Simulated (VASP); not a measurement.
InAs:

```
CELL_PARAMETERS angstrom
0.00000 3.05000 3.05000
3.05000 0.00000 3.05000
3.05000 3.05000 0.00000
ATOMIC_POSITIONS crystal
In 0.00000 0.00000 0.00000
As 0.25000 0.25000 0.25000
```

| Property | Result |
| --- | --- |
| Program | VASP 6.6.1 |
| Task | relaxation of cell and atoms |
| Functional | LDA |
| Potentials or basis | VASP PAW LDA potentials, release 64 (In_d, As) |
| Cutoff | 500 eV |
| k mesh | 12 × 12 × 12 |
| Occupations | gaussian, width 0.1 eV |
| Spin | no spin polarisation |

At the start: pressure -1.9 GPa; volume 28.37 Å³/atom.

**Question.** Where does the relaxation end?

**Answer.** Over 3 steps the energy falls by 5.8 meV/atom and the volume is 27.42 Å³/atom (-3.3 %); space group F-43m (No. 216, to 0.1 Å) before and after.

The path:
```tsv
step	energy change (eV)	largest force (eV/Å)	pressure (GPa)	volume (Å³)
1	0.0000	0.0000	-1.90	56.75
2	-0.0092	0.0000	0.93	54.03
3	-0.0116	0.0000	-0.01	54.85
```

Final structure:
```
In As
1.0
     0.00000    3.01564    3.01564
     3.01564    0.00000    3.01564
     3.01564    3.01564    0.00000
In As
1 1
Direct
  0.00000 0.00000 0.00000
  0.25000 0.25000 0.25000
```

Time and hardware: the LDA cell relaxation behind this (2 atoms in its input) took 65 s of wall time on one MPI rank of Intel Xeon (Emerald Rapids). Launch command: `mpirun -np 1 vasp_std > vasp.out`. The host was shared, so the time is rough.
